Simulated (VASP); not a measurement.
A run of VASP 6.6.1 is set up as follows.

Contents of POSCAR:

```
GaN
1.0
   -0.0546884531      2.1170822382      2.1170822382
    2.1170822382     -0.0546884531      2.1170822382
    2.1170822382      2.1170822382     -0.0546884531
Ga N
1 1
Direct
    0.0000000000      0.0000000000      0.0000000000
    0.5000000000      0.5000000000      0.5000000000
```

File INCAR.step1:

```
SYSTEM = GaN
ALGO     = Normal         ! electronic algorithm
EDIFF    = 1E-4           ! SCF threshold, eV
ENCUT    = 520            ! plane-wave cutoff, eV
GGA      = PE             ! functional
GGA_COMPAT= .FALSE.      
ISMEAR   = -1             ! smearing method
LASPH    = .TRUE.         ! aspherical terms in the spheres
LCHARG   = .FALSE.        ! write CHGCAR
LREAL    = .FALSE.        ! projectors in reciprocal space
LSORBIT  = .TRUE.         ! spin-orbit coupling
LWAVE    = .TRUE.         ! write WAVECAR
MAGMOM   = 0 0 0 0 0 0    ! initial moments
NBANDS   = 30             ! bands
NELM     = 150            ! most SCF steps
PREC     = Accurate       ! precision mode
SIGMA    = 0.02           ! smearing width, eV
```

File INCAR.step2:

```
SYSTEM = GaN
ALGO     = Normal         ! electronic algorithm
EDIFF    = 1E-6           ! SCF threshold, eV
ENCUT    = 520            ! plane-wave cutoff, eV
GGA_COMPAT= .FALSE.      
ISIF     = 2              ! what is computed and relaxed
ISMEAR   = -1             ! smearing method
ISTART   = 1            
LASPH    = .TRUE.         ! aspherical terms in the spheres
LCHARG   = .TRUE.         ! write CHGCAR
LMIXTAU  = .TRUE.       
LORBIT   = 11             ! projections on sites
LORBMOM  = .TRUE.       
LREAL    = .FALSE.        ! projectors in reciprocal space
LSORBIT  = .TRUE.         ! spin-orbit coupling
LVHAR    = .TRUE.       
LWAVE    = .FALSE.        ! write WAVECAR
MAGMOM   = 0 0 0 0 0 0    ! initial moments
METAGGA  = R2SCAN         ! meta-GGA
NBANDS   = 30             ! bands
NELM     = 150            ! most SCF steps
PREC     = Accurate       ! precision mode
SIGMA    = 0.02           ! smearing width, eV
```

KPOINTS

```
k-points
0
G
  10 10 10
  0 0 0
```

Potentials or basis: VASP PAW PBE potentials, release 64 (Ga_d, N).

Launch:

```sh
$ cat potpaw_PBE.64/Ga_d/POTCAR potpaw_PBE.64/N/POTCAR > POTCAR
$ cp INCAR.step1 INCAR
$ mpirun -np 1 vasp_ncl > vasp.out
$ cp INCAR.step2 INCAR
$ mpirun -np 1 vasp_ncl > vasp.out
```

Task: Predict the net moment.

Result: 0.00 μB per cell.

Task: What does it give for the pressure?

Result: -10.0 GPa.

Moments on the atoms (μB; x, y, z):
```
Ga  0.00 0.00 0.00
N   0.00 0.00 0.00
```

Caveat: the cell differs from its parent crystal (epitaxial 111 strain +3.0%); the cell stands under tension; the structure was generated, so it needn't be the stable form of GaN; the PAW data sets were made with another functional, which shifts forces and pressure a little.

The r2SCAN single point with spin-orbit coupling behind this (2 atoms in its input) needed 4.7 min (wall time) on one MPI rank of Intel Xeon 6975P-C (Granite Rapids). The host was shared with other jobs, which can slow a run.
